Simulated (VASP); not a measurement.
Input of a VASP 6.6.1 run:

INCAR

```
SYSTEM = ScB3
PREC = Accurate ; ENCUT = 500
EDIFF = 1E-6 ; ISMEAR = 0
SIGMA = 0.1 ; LREAL = .FALSE.
LASPH = .TRUE. ; NELM = 120
ALGO = Normal ; ISIF = 2
LWAVE = .FALSE. ; LCHARG = .FALSE.
GGA = PE ; NBANDS = 18
GGA_COMPAT = .FALSE.
```

Contents of KPOINTS:

```
Automatic mesh
0
G
  14 14 14
  0 0 0
```

File POSCAR:

```
ScB3
1.0
    0.0000000000      2.6699560504      2.6699560504
    2.6699560504      0.0000000000      2.6699560504
    2.6699560504      2.6699560504      0.0000000000
Sc B
1 3
Direct
    0.0000000000      0.0000000000      0.0000000000
    0.5000000000      0.5000000000      0.5000000000
    0.2500000000      0.2500000000      0.2500000000
    0.7500000000      0.7500000000      0.7500000000
```

Potentials or basis: VASP PAW PBE potentials, release 64 (Sc_sv, B).

Run with:

```bash
$ cat potpaw_PBE.64/Sc_sv/POTCAR potpaw_PBE.64/B/POTCAR > POTCAR
$ mpirun -np 1 vasp_std > vasp.out
```

Question: What does it give for the pressure?

Answer: 0.5 GPa.

Question: Estimate the band gap on the k mesh.

Answer: Zero (bands 10 and 11 overlap by 3.12 eV).

Cost: the PBE single point behind this (4 atoms in its input) took 1.8 min of wall time on one MPI rank of Intel Xeon 8481C. The host was shared with other jobs.
